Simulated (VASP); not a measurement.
# Zr (P6_3/mmc) in VASP: single point with PBE

Aim: the single point of Zr with PBE.

All numbers are computed with VASP 6.6.1; they aren't measurements. Logs are shortened: lines on timing, memory, paths and dates and some standing lists are left out, and cuts for length are marked.

### Step 1. The cell of the first run

The structure is hexagonal, space group P6_3/mmc (No. 194). The conventional cell has a = 3.241 Å, b = 3.241 Å, c = 5.162 Å, α = 90.00°, β = 90.00°, γ = 120.00°. Within 4.2 Å of Zr (site symmetry -6m2) lie 12 Zr at 3.19 to 3.24 Å.

### Step 2. Single point, PBE

INCAR

```
SYSTEM = Zr
PREC = Accurate
ENCUT = 500
EDIFF = 1E-6
ISMEAR = 0
SIGMA = 0.05
LREAL = .False.
LASPH = .True.
NELM = 120
ALGO = Normal
ISIF = 2
LWAVE = .False.
LCHARG = .True.
GGA = PE
LELF = .True.
LVHAR = .True.
NBANDS = 19
GGA_COMPAT = .False.
```

KPOINTS

```
Automatic mesh
0
Gamma
  8 8 4
  0 0 0
```

POSCAR

```
Zr
1.0
    3.2405783628      0.0000000000      0.0000000000
   -1.6202891814      2.8064231851      0.0000000000
    0.0000000000      0.0000000000      5.1616454979
Zr
2
Direct
    0.3333333333      0.6666666667      0.7500000000
    0.6666666667      0.3333333333      0.2500000000
```

Potentials or basis: VASP PAW PBE potentials, release 64 (Zr_sv).

The run is started by

```sh
$ cat potpaw_PBE.64/Zr_sv/POTCAR > POTCAR
$ mpirun -np 1 vasp_std > vasp.out
```

OUTCAR:

```text
SYSTEM = Zr
   PREC = Accurate
   ENCUT = 500
   EDIFF = 1E-6
   ISMEAR = 0
   LREAL = .False.
   LASPH = .True.
   NELM = 120
   ISIF = 2
   GGA = PE

 ion  position               nearest neighbor table
   1  0.333  0.667  0.750-   2 3.19   2 3.19   2 3.19   2 3.19   2 3.19   2 3.19
   2  0.667  0.333  0.250-   1 3.19   1 3.19   1 3.19   1 3.19   1 3.19   1 3.19

  LATTYP: Found a hexagonal cell.
 ALAT       =     3.2405783628
 C/A-ratio  =     1.5928161334

  Lattice vectors:

 A1 = (   3.2405783628,   0.0000000000,   0.0000000000)
 A2 = (  -1.6202891814,   2.8064231851,   0.0000000000)
 A3 = (   0.0000000000,   0.0000000000,   5.1616454979)

Analysis of symmetry for initial positions (statically):
=====================================================================
 Subroutine PRICEL returns:
 Original cell was already a primitive cell.

 Routine SETGRP: Setting up the symmetry group for a
 hexagonal supercell.

 Subroutine GETGRP returns: Found 24 space group operations
 (whereof 12 operations were pure point group operations)
 out of a pool of 24 trial point group operations.

The static configuration has the point symmetry D_3d.
 The point group associated with its full space group is D_6h.

Analysis of symmetry for dynamics (positions and initial velocities):
=====================================================================
 Subroutine PRICEL returns:
 Original cell was already a primitive cell.

 Routine SETGRP: Setting up the symmetry group for a
 hexagonal supercell.

 Subroutine GETGRP returns: Found 24 space group operations
 (whereof 12 operations were pure point group operations)
 out of a pool of 24 trial point group operations.

The dynamic configuration has the point symmetry D_3d.
 The point group associated with its full space group is D_6h.

 Subroutine INISYM returns: Found 24 space group operations
 (whereof 12 operations are pure point group operations),
 and found     1 'primitive' translations

----------------------------------------------------------------------------------------

                                     Primitive cell

  volume of cell :      46.9422

  direct lattice vectors                    reciprocal lattice vectors
     3.240578363  0.000000000  0.000000000     0.308586890  0.178162724  0.000000000
    -1.620289181  2.806423185  0.000000000     0.000000000  0.356325448  0.000000000
     0.000000000  0.000000000  5.161645498     0.000000000  0.000000000  0.193736668

  length of vectors
     3.240578363  3.240578363  5.161645498     0.356325448  0.356325448  0.193736668

  position of ions in fractional coordinates (direct lattice)
     0.333333333  0.666666667  0.750000000
     0.666666667  0.333333333  0.250000000

  ion indices of the primitive-cell ions
   primitive index   ion index
                 1           1
                 2           2

----------------------------------------------------------------------------------------

 KPOINTS: Automatic mesh

Automatic generation of k-mesh.
 Grid dimensions read from file:
 generate k-points for:    8    8    4

 Generating k-lattice:

  Cartesian coordinates                     Fractional coordinates (reciprocal lattice)
     0.038573361  0.022270341  0.000000000     0.125000000  0.000000000  0.000000000
     0.000000000  0.044540681  0.000000000     0.000000000  0.125000000  0.000000000
     0.000000000  0.000000000  0.048434167     0.000000000  0.000000000  0.250000000

  Length of vectors
     0.044540681  0.044540681  0.048434167

  Shift w.r.t. Gamma in fractional coordinates (k-lattice)
     0.000000000  0.000000000  0.000000000

 Subroutine IBZKPT returns following result:
 ===========================================

 Found     30 irreducible k-points:

 Following reciprocal coordinates:
            Coordinates               Weight
  0.000000  0.000000  0.000000      1.000000
  0.125000  0.000000  0.000000      6.000000
  0.250000  0.000000  0.000000      6.000000
  0.375000 -0.000000  0.000000      6.000000
  0.500000  0.000000  0.000000      3.000000
  0.125000  0.125000  0.000000      6.000000
[... 16 lines left out ...]
  0.250000  0.000000  0.500000      6.000000
  0.375000 -0.000000  0.500000      6.000000
 [... further k-points ...]
   k-points           NKPTS =     30   k-points in BZ     NKDIM =     30   number of bands    NBANDS=     19
   number of dos      NEDOS =    301   number of ions     NIONS =      2
   total plane-waves  NPLWV =  23040
   dimension x,y,z NGX =    24 NGY =   24 NGZ =   40
   dimension x,y,z NGXF=    48 NGYF=   48 NGZF=   80
   ions per type =               2
   NGX,Y,Z   is equivalent  to a cutoff of  12.31, 12.31, 12.88 a.u.
   NGXF,Y,Z  is equivalent  to a cutoff of  24.62, 24.62, 25.77 a.u.
 SYSTEM =  Zr
   PREC   = accura    normal or accurate (medium, high low for compatibility)
   ISTART =      0    job   : 0-new  1-cont  2-samecut
   ICHARG =      2    charge: 1-file 2-atom 10-const
   ISPIN  =      1    spin polarized calculation?
   LNONCOLLINEAR =      F non collinear calculations
   LSORBIT =      F    spin-orbit coupling
   LASPH  =      T    aspherical Exc in radial PAW
   ENCUT  =  500.0 eV  36.75 Ry    6.06 a.u.   5.91  5.91  9.41*2*pi/ulx,y,z
   NELM   =    120;   NELMIN=  2; NELMDL= -5     # of ELM steps
   EDIFF  = 0.1E-05   stopping-criterion for ELM
   LREAL  =      F    real-space projection
   EDIFFG = 0.1E-04   stopping-criterion for IOM
   NSW    =      0    number of steps for IOM
   IBRION =     -1    ionic relax: 0-MD 1-quasi-New 2-CG
   NFREE  =      0    steps in history (QN), initial steepest desc. (CG)
   ISIF   =      2    stress and relaxation
   ISYM   =      2    0-nonsym 1-usesym 2-fastsym
   POTIM  = 0.5000    time-step for ionic-motion
   TEBEG  =    0.0;   TEEND  =   0.0 temperature during run
   PSTRESS=    0.0 pullay stress
   NELECT =      24.0000    total number of electrons
   NUPDOWN=      -1.0000    fix difference up-down
   EMIN   =  10.00;   EMAX   =-10.00  energy-range for DOS
   EFERMI =   0.00;   METHOD = LEGACY
   ISMEAR =     0;   SIGMA  =   0.05  broadening in eV -4-tet -1-fermi 0-gaus
   EFERMI_NEDOS =   21; number of points for ismear=-14 and -15
   IALGO  =     38    algorithm
   IMIX   =      4    mixing-type and parameters
     AMIX     =   0.40;   BMIX     =  1.00
     AMIX_MAG =   1.60;   BMIX_MAG =  1.00
  volume/ion in A,a.u.               =      23.47       158.39
  Fermi-wavevector in a.u.,A,eV,Ry     =   1.309053  2.473752 23.315219  1.713620
  Thomas-Fermi vector in A             =   2.439678
   LORBIT       =      0    0 simple, 1 ext, 2 COOP (PROOUT), +10 PAW based schemes
   GGA     = PE    functional components
   LHFCALC =     F    Hartree Fock is set to
   AEXX    =    0.0000 exact exchange contribution
   IVDW    =     0    specifies the selected vdW correction
   LEPSILON=     F    determine dielectric tensor
   LRPA    =     F    only Hartree local field effects (RPA)
 non-spin polarized calculation
 Gauss-broadening in eV      SIGMA  =   0.05
  energy-cutoff  :      500.00
  volume of cell :       46.94
 maximum number of plane-waves:      1208
 NGX is ok and might be reduce to    24

 number of electron      24.0000000 magnetization

 Free energy of the ion-electron system (eV)
  ---------------------------------------------------
  ext. energy  EPLUGINS =         0.00000000
  ---------------------------------------------------
  free energy    TOTEN  =       -17.05546440 eV

  energy without entropy =      -17.05380613  energy(sigma->0) =      -17.05463526

 E-fermi :   8.9538     XC(G=0): -11.0466

 val. band max:        8.9489548616   @ k =   0.3750   0.2500   0.2500
 cond. band min:       9.0304013407   @ k =   0.1250   0.0000   0.0000
 fundamental gap:      0.0814464791
 Fermi energy:         8.9538336022

 k-point     1 :       0.0000    0.0000    0.0000
  band No.  band energies     occupation
      1     -39.9626      2.00000
      2     -39.8136      2.00000
      3     -18.4677      2.00000
      4     -17.6230      2.00000
      5     -17.6230      2.00000
      6     -17.4883      2.00000
[... 11 lines left out ...]
     18      11.0209      0.00000
     19      13.2906      0.00000

 k-point     2 :       0.1250    0.0000    0.0000
  band No.  band energies     occupation
      1     -39.9459      2.00000
      2     -39.8068      2.00000
      3     -18.4220      2.00000
      4     -17.7223      2.00000
      5     -17.6553      2.00000
      6     -17.5875      2.00000
[... 11 lines left out ...]
     18      10.8167      0.00000
     19      13.5332      0.00000

 k-point     3 :       0.2500    0.0000    0.0000
  band No.  band energies     occupation
      1     -39.9035      2.00000
      2     -39.7922      2.00000
      3     -18.2987      2.00000
      4     -17.9617      2.00000
      5     -17.8220      2.00000
      6     -17.7286      2.00000
[... 11 lines left out ...]
     18      11.8487      0.00000
     19      13.8907      0.00000

 k-point     4 :       0.3750   -0.0000    0.0000
  band No.  band energies     occupation
      1     -39.8556      2.00000
      2     -39.7827      2.00000
      3     -18.1992      2.00000
      4     -18.1407      2.00000
      5     -18.0418      2.00000
      6     -17.7978      2.00000
[... 11 lines left out ...]
     18      13.2233      0.00000
     19      14.0885      0.00000

 k-point     5 :       0.5000    0.0000    0.0000
  band No.  band energies     occupation
      1     -39.8316      2.00000
      2     -39.7828      2.00000
      3     -18.2966      2.00000
      4     -18.1295      2.00000
      5     -18.0473      2.00000
      6     -17.8256      2.00000
[... 11 lines left out ...]
     18      14.1427      0.00000
     19      15.0402      0.00000

 k-point     6 :       0.1250    0.1250    0.0000
  band No.  band energies     occupation
      1     -39.9163      2.00000
      2     -39.7962      2.00000
      3     -18.3372      2.00000
      4     -17.8587      2.00000
      5     -17.8089      2.00000
      6     -17.6657      2.00000
[... 11 lines left out ...]
     18      11.6880      0.00000
     19      13.6975      0.00000

 k-point     7 :       0.2500    0.1250    0.0000
  band No.  band energies     occupation
      1     -39.8707      2.00000
      2     -39.7845      2.00000
      3     -18.1936      2.00000
      4     -18.0791      2.00000
      5     -17.9863      2.00000
      6     -17.7783      2.00000
[... 11 lines left out ...]
     18      13.1579      0.00000
     19      13.8423      0.00000

 k-point     8 :       0.3750    0.1250    0.0000
  band No.  band energies     occupation
      1     -39.8318      2.00000
      2     -39.7826      2.00000
      3     -18.2445      2.00000
      4     -18.0883      2.00000
      5     -18.0494      2.00000
      6     -17.8673      2.00000
[... 256 lines left out ...]
 k-point    20 :       0.3750    0.2500    0.2500
  band No.  band energies     occupation
      1     -39.8059      2.00000
      2     -39.7915      2.00000
      3     -18.2387      2.00000
      4     -18.1632      2.00000
      5     -18.0555      2.00000
      6     -17.8652      2.00000
[... 11 lines left out ...]
     18      13.6546      0.00000
     19      15.5899      0.00000

 k-point    21 :       0.0000    0.0000    0.5000
  band No.  band energies     occupation
      1     -39.8887      2.00000
      2     -39.8887      2.00000
      3     -17.9947      2.00000
      4     -17.9947      2.00000
      5     -17.5545      2.00000
      6     -17.5545      2.00000
[... 11 lines left out ...]
     18      12.8082      0.00000
     19      12.8082      0.00000

 k-point    22 :       0.1250    0.0000    0.5000
  band No.  band energies     occupation
      1     -39.8769      2.00000
      2     -39.8769      2.00000
      3     -18.0138      2.00000
      4     -18.0138      2.00000
      5     -17.6192      2.00000
      6     -17.6192      2.00000
[... 11 lines left out ...]
     18      12.7289      0.00000
     19      12.8937      0.00000

 k-point    23 :       0.2500    0.0000    0.5000
  band No.  band energies     occupation
      1     -39.8482      2.00000
      2     -39.8482      2.00000
      3     -18.1185      2.00000
      4     -18.1185      2.00000
      5     -17.7108      2.00000
      6     -17.7108      2.00000
[... 11 lines left out ...]
     18      12.7416      0.00000
     19      13.1711      0.00000

 k-point    24 :       0.3750   -0.0000    0.5000
  band No.  band energies     occupation
      1     -39.8192      2.00000
      2     -39.8192      2.00000
      3     -18.2881      2.00000
      4     -18.2881      2.00000
      5     -17.7297      2.00000
      6     -17.7297      2.00000
[... 11 lines left out ...]
     18      13.3948      0.00000
     19      13.5938      0.00000

 [... further k-points ...]

------------------------ aborting loop because EDIFF is reached ----------------------------------------

  FORCE on cell =-STRESS in cart. coord.  units (eV):
  Direction    XX          YY          ZZ          XY          YZ          ZX
  --------------------------------------------------------------------------------------
  -------------------------------------------------------------------------------------
  Total        0.0136140      0.0136140      0.0090346      0.0000000     -0.0000000     -0.0000000
  in kB        0.4646565      0.4646565      0.3083595      0.0000000     -0.0000000     -0.0000000
  external PRESSURE =       0.4125575 kB  Pullay stress =       0.0000000 kB

 VOLUME and BASIS-vectors are now :
 -----------------------------------------------------------------------------
  energy-cutoff  :      500.00
  volume of cell :       46.94
      direct lattice vectors                 reciprocal lattice vectors
     3.240578363  0.000000000  0.000000000     0.308586890  0.178162724  0.000000000
    -1.620289181  2.806423185  0.000000000     0.000000000  0.356325448  0.000000000
     0.000000000  0.000000000  5.161645498     0.000000000  0.000000000  0.193736668

 POSITION                                       TOTAL-FORCE (eV/Angst)
 -----------------------------------------------------------------------------------
     -0.00000      1.87095      3.87123        -0.000000     -0.000000      0.000000
      1.62029      0.93547      1.29041         0.000000      0.000000      0.000000
 -----------------------------------------------------------------------------------
    total drift:                               -0.000000      0.000000     -0.000000

  FREE ENERGIE OF THE ION-ELECTRON SYSTEM (eV)
  ---------------------------------------------------
  free  energy   TOTEN  =       -17.0554643997 eV

  energy  without entropy=      -17.0538061291  energy(sigma->0) =      -17.05463526
```

Run time: 15 s. Hardware: 1 thread of Intel Xeon 8481C, shared host; peak memory 0.16 GiB.

Results:

```
Free energy            : -17.0555 eV
Pressure               : 0.0 GPa
Band gap on the k mesh : zero (bands 12 and 13 overlap by 0.92 eV)
```

The gap in the log of VASP goes by the Fermi energy; the results here count the filled bands.